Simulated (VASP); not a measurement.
# InP (R3m) in VASP: single point with PBEsol

Aim: the single point of InP with PBEsol.

All numbers are computed with VASP 6.6.1; they aren't measurements. Logs are shortened: lines on timing, memory, paths and dates and some standing lists are left out, and cuts for length are marked.

## Step 1: The cell of the first run

The structure is trigonal, space group R3m (No. 160). Conventional cell: a = 4.138 Å, b = 4.138 Å, c = 10.385 Å, α = 90.00°, β = 90.00°, γ = 120.00°. Within 3.4 Å of In (site symmetry 3m) lie 4 P at 2.55 to 2.57 Å. P (site symmetry 3m) has 4 In at 2.55 to 2.57 Å within 3.4 Å.

## Step 2: Single point, PBEsol, non-collinear spin, zero start, spin-orbit coupling

File INCAR:

```
SYSTEM = InP
PREC = Accurate ; ENCUT = 500
EDIFF = 1E-6 ; ISMEAR = 0
SIGMA = 0.01 ; LREAL = .False.
LASPH = .True. ; NELM = 200
ALGO = Normal ; ISIF = 2
LWAVE = .False. ; LCHARG = .False.
LNONCOLLINEAR = .True. ; MAGMOM = 0 0 0 0 0 0
LORBIT = 11 ; LSORBIT = .True.
GGA_COMPAT = .False. ; LORBMOM = .True.
GGA = PS ; NBANDS = 30
```

File KPOINTS:

```
regular mesh
0
Gamma
  9 9 9
  0 0 0
```

File POSCAR:

```
InP
1.0
    0.0479682412      2.9739877622      2.9739877622
    2.9739877622      0.0479682412      2.9739877622
    2.9739877622      2.9739877622      0.0479682412
In P
1 1
Direct
    0.0012925467      0.0012925467      0.0012925467
    0.2487074533      0.2487074533      0.2487074533
```

Potentials or basis: VASP PAW PBE potentials, release 64 (In_d, P).

Started as:

```bash
cat potpaw_PBE.64/In_d/POTCAR potpaw_PBE.64/P/POTCAR > POTCAR
mpirun -np 1 vasp_ncl > vasp.out
```

OUTCAR:

```text
SYSTEM = InP
   PREC = Accurate
   ENCUT = 500
   EDIFF = 1E-6
   ISMEAR = 0
   LREAL = .False.
   LASPH = .True.
   NELM = 200
   ISIF = 2
   LNONCOLLINEAR = .True.
   LORBIT = 11
   LSORBIT = .True.
   GGA = PS

 ion  position               nearest neighbor table
   1  0.001  0.001  0.001-   2 2.55   2 2.55   2 2.55   2 2.57
   2  0.249  0.249  0.249-   1 2.55   1 2.55   1 2.55   1 2.57

  LATTYP: Found a trigonal (rhomboedric) cell.
 ALAT       =     4.2061273604
 COS(alpha) =     0.5160621389

  Lattice vectors:

 A1 = (   0.0479682412,   2.9739877622,   2.9739877622)
 A2 = (   2.9739877622,   0.0479682412,   2.9739877622)
 A3 = (   2.9739877622,   2.9739877622,   0.0479682412)

Analysis of symmetry for initial positions (statically):
=====================================================================
 Subroutine PRICEL returns:
 Original cell was already a primitive cell.

 Routine SETGRP: Setting up the symmetry group for a
 trigonal (rhombohedral) supercell.

 Subroutine GETGRP returns: Found  6 space group operations
 (whereof  6 operations were pure point group operations)
 out of a pool of 12 trial point group operations.

The static configuration has the point symmetry C_3v.

Analysis of symmetry for dynamics (positions and initial velocities):
=====================================================================
 Subroutine PRICEL returns:
 Original cell was already a primitive cell.

 Routine SETGRP: Setting up the symmetry group for a
 trigonal (rhombohedral) supercell.

 Subroutine GETGRP returns: Found  6 space group operations
 (whereof  6 operations were pure point group operations)
 out of a pool of 12 trial point group operations.

The dynamic configuration has the point symmetry C_3v.

Analysis of structural, dynamic, and magnetic symmetry:
=====================================================================
 Subroutine PRICEL returns:
 Original cell was already a primitive cell.

 Routine SETGRP: Setting up the symmetry group for a
 trigonal (rhombohedral) supercell.

 Subroutine GETGRP returns: Found  6 space group operations
 (whereof  6 operations were pure point group operations)
 out of a pool of 12 trial point group operations.

The overall configuration has the point symmetry C_3v.

 Subroutine INISYM returns: Found  6 space group operations
 (whereof  6 operations are pure point group operations),
 and found     1 'primitive' translations

----------------------------------------------------------------------------------------

                                     Primitive cell

  volume of cell :      51.3348

  direct lattice vectors                    reciprocal lattice vectors
     0.047968241  2.973987762  2.973987762    -0.172247674  0.169513545  0.169513545
     2.973987762  0.047968241  2.973987762     0.169513545 -0.172247674  0.169513545
     2.973987762  2.973987762  0.047968241     0.169513545  0.169513545 -0.172247674

  length of vectors
     4.206127360  4.206127360  4.206127360     0.295193065  0.295193065  0.295193065

  position of ions in fractional coordinates (direct lattice)
     0.001292547  0.001292547  0.001292547
     0.248707453  0.248707453  0.248707453

  ion indices of the primitive-cell ions
   primitive index   ion index
                 1           1
                 2           2

----------------------------------------------------------------------------------------

 KPOINTS: regular mesh

Automatic generation of k-mesh.
 Grid dimensions read from file:
 generate k-points for:    9    9    9

 Generating k-lattice:

  Cartesian coordinates                     Fractional coordinates (reciprocal lattice)
    -0.019138630  0.018834838  0.018834838     0.111111111  0.000000000  0.000000000
     0.018834838 -0.019138630  0.018834838     0.000000000  0.111111111  0.000000000
     0.018834838  0.018834838 -0.019138630     0.000000000  0.000000000  0.111111111

[... 96 lines left out ...]

 number of electron      18.0000005 magnetization      -0.0000000      0.0000000      0.0000000

 Free energy of the ion-electron system (eV)
  ---------------------------------------------------
  ext. energy  EPLUGINS =         0.00000000
  ---------------------------------------------------
  free energy    TOTEN  =        -9.18563301 eV

  energy without entropy =       -9.18563301  energy(sigma->0) =       -9.18563301

 E-fermi :   5.0642     XC(G=0):  -9.3931

 val. band max:        4.9604733901   @ k =   0.0000   0.0000   0.0000
 cond. band min:       5.3740122979   @ k =   0.0000   0.0000   0.0000
 fundamental gap:      0.4135389078
 Fermi energy:         5.0642341138

 k-point     1 :       0.0000    0.0000    0.0000
  band No.  band energies     occupation
      1      -9.6831      1.00000
      2      -9.6831      1.00000
      3      -9.6815      1.00000
      4      -9.6815      1.00000
      5      -8.9006      1.00000
      6      -8.9006      1.00000
[... 781 lines left out ...]
     29      13.6597      0.00000
     30      13.6706      0.00000

 [... further k-points ...]

------------------------ aborting loop because EDIFF is reached ----------------------------------------

  FORCE on cell =-STRESS in cart. coord.  units (eV):
  Direction    XX          YY          ZZ          XY          YZ          ZX
  --------------------------------------------------------------------------------------
  -------------------------------------------------------------------------------------
  Total       -0.2439994     -0.2439994     -0.2439994     -0.2275255     -0.2275255     -0.2275255
  in kB       -7.6153065     -7.6153065     -7.6153065     -7.1011491     -7.1011491     -7.1011491
  external PRESSURE =      -7.6153065 kB  Pullay stress =       0.0000000 kB

 VOLUME and BASIS-vectors are now :
 -----------------------------------------------------------------------------
  energy-cutoff  :      500.00
  volume of cell :       51.33
      direct lattice vectors                 reciprocal lattice vectors
     0.047968241  2.973987762  2.973987762    -0.172247674  0.169513545  0.169513545
     2.973987762  0.047968241  2.973987762     0.169513545 -0.172247674  0.169513545
     2.973987762  2.973987762  0.047968241     0.169513545  0.169513545 -0.172247674

 POSITION                                       TOTAL-FORCE (eV/Angst)
 -----------------------------------------------------------------------------------
      0.00775      0.00775      0.00775        -0.000529     -0.000529     -0.000529
      1.49124      1.49124      1.49124         0.000529      0.000529      0.000529
 -----------------------------------------------------------------------------------
    total drift:                               -0.000021     -0.000021     -0.000021

  FREE ENERGIE OF THE ION-ELECTRON SYSTEM (eV)
  ---------------------------------------------------
  free  energy   TOTEN  =        -9.1856330097 eV

  energy  without entropy=       -9.1856330097  energy(sigma->0) =       -9.18563301

 orbital moment (x)

 # of ion     p       d       tot
 ----------------------------------------
  1         0.000   0.000   0.000
  2        -0.000   0.000  -0.000
 ----------------------------------------
           -0.000   0.000  -0.000

 orbital moment (y)

 # of ion     p       d       tot
 ----------------------------------------
  1         0.000   0.000   0.000
  2         0.000   0.000   0.000
 ----------------------------------------
            0.000   0.000   0.000

 orbital moment (z)

 # of ion     p       d       tot
 ----------------------------------------
  1         0.000   0.000   0.000
  2         0.000   0.000   0.000
 ----------------------------------------
            0.000   0.000   0.000

 Spin-Orbit-Coupling matrix elements

 Ion:    1  E_soc:     -0.0716446
 l=   1
     0.0000000    -0.0054122    -0.0054122
    -0.0054122     0.0000000    -0.0054122
    -0.0054122    -0.0054122     0.0000000
 l=   2
     0.0000000    -0.0013352     0.0000000    -0.0013352    -0.0051934
    -0.0013352     0.0000000    -0.0038950    -0.0013352    -0.0012983
     0.0000000    -0.0038950     0.0000000    -0.0038950     0.0000000
    -0.0013352    -0.0013352    -0.0038950     0.0000000    -0.0012983
    -0.0051934    -0.0012983     0.0000000    -0.0012983     0.0000000
 l=   3
     0.0000000     0.0000000     0.0000000     0.0000000     0.0000000     0.0000000     0.0000000
     0.0000000     0.0000000     0.0000000     0.0000000     0.0000000     0.0000000     0.0000000
     0.0000000     0.0000000     0.0000000     0.0000000     0.0000000     0.0000000     0.0000000
     0.0000000     0.0000000     0.0000000     0.0000000     0.0000000     0.0000000     0.0000000
     0.0000000     0.0000000     0.0000000     0.0000000     0.0000000     0.0000000     0.0000000
     0.0000000     0.0000000     0.0000000     0.0000000     0.0000000     0.0000000     0.0000000
     0.0000000     0.0000000     0.0000000     0.0000000     0.0000000     0.0000000     0.0000000

 Ion:    2  E_soc:     -0.0011288
 l=   1
     0.0000000    -0.0001881    -0.0001881
    -0.0001881     0.0000000    -0.0001881
    -0.0001881    -0.0001881     0.0000000
 l=   2
     0.0000000     0.0000000     0.0000000     0.0000000     0.0000000
     0.0000000     0.0000000     0.0000000     0.0000000     0.0000000
     0.0000000     0.0000000     0.0000000     0.0000000     0.0000000
     0.0000000     0.0000000     0.0000000     0.0000000     0.0000000
     0.0000000     0.0000000     0.0000000     0.0000000     0.0000000
 l=   3
     0.0000000     0.0000000     0.0000000     0.0000000     0.0000000     0.0000000     0.0000000
     0.0000000     0.0000000     0.0000000     0.0000000     0.0000000     0.0000000     0.0000000
     0.0000000     0.0000000     0.0000000     0.0000000     0.0000000     0.0000000     0.0000000
     0.0000000     0.0000000     0.0000000     0.0000000     0.0000000     0.0000000     0.0000000
     0.0000000     0.0000000     0.0000000     0.0000000     0.0000000     0.0000000     0.0000000
     0.0000000     0.0000000     0.0000000     0.0000000     0.0000000     0.0000000     0.0000000
     0.0000000     0.0000000     0.0000000     0.0000000     0.0000000     0.0000000     0.0000000

 total charge

# of ion       s       p       d       tot
------------------------------------------
    1        0.828   0.755   9.897  11.481
    2        1.030   1.465   0.000   2.495
--------------------------------------------------
tot          1.858   2.221   9.897  13.977

 magnetization (x)

# of ion       s       p       d       tot
------------------------------------------
    1        0.000  -0.000   0.000  -0.000
    2       -0.000   0.000   0.000  -0.000
--------------------------------------------------
tot         -0.000  -0.000   0.000  -0.000

 magnetization (y)

# of ion       s       p       d       tot
------------------------------------------
    1        0.000   0.000   0.000   0.000
    2        0.000   0.000   0.000   0.000
--------------------------------------------------
tot          0.000   0.000   0.000   0.000

 magnetization (z)

# of ion       s       p       d       tot
------------------------------------------
    1        0.000   0.000   0.000   0.000
    2        0.000   0.000   0.000   0.000
--------------------------------------------------
tot          0.000   0.000   0.000   0.000
```

Run time: 14 min. Hardware: 1 thread of Oxide Virtual Turin-like, shared host; peak memory 0.49 GiB.

Results:

```
Free energy                                           : -9.1856 eV
Pressure                                              : -0.8 GPa
Net moment                                            : 0.00 μB per cell
Valence electrons inside the program's atomic spheres : In 11.48; P 2.50
```

Stress tensor (GPa, compression positive):
```
-0.76 -0.71 -0.71
-0.71 -0.76 -0.71
-0.71 -0.71 -0.76
```

Moments on the atoms (μB; x, y, z):
```
In  0.00 0.00 0.00
P   0.00 0.00 0.00
```

Caveat: the PAW data sets were made with another functional, which shifts forces and pressure a little.
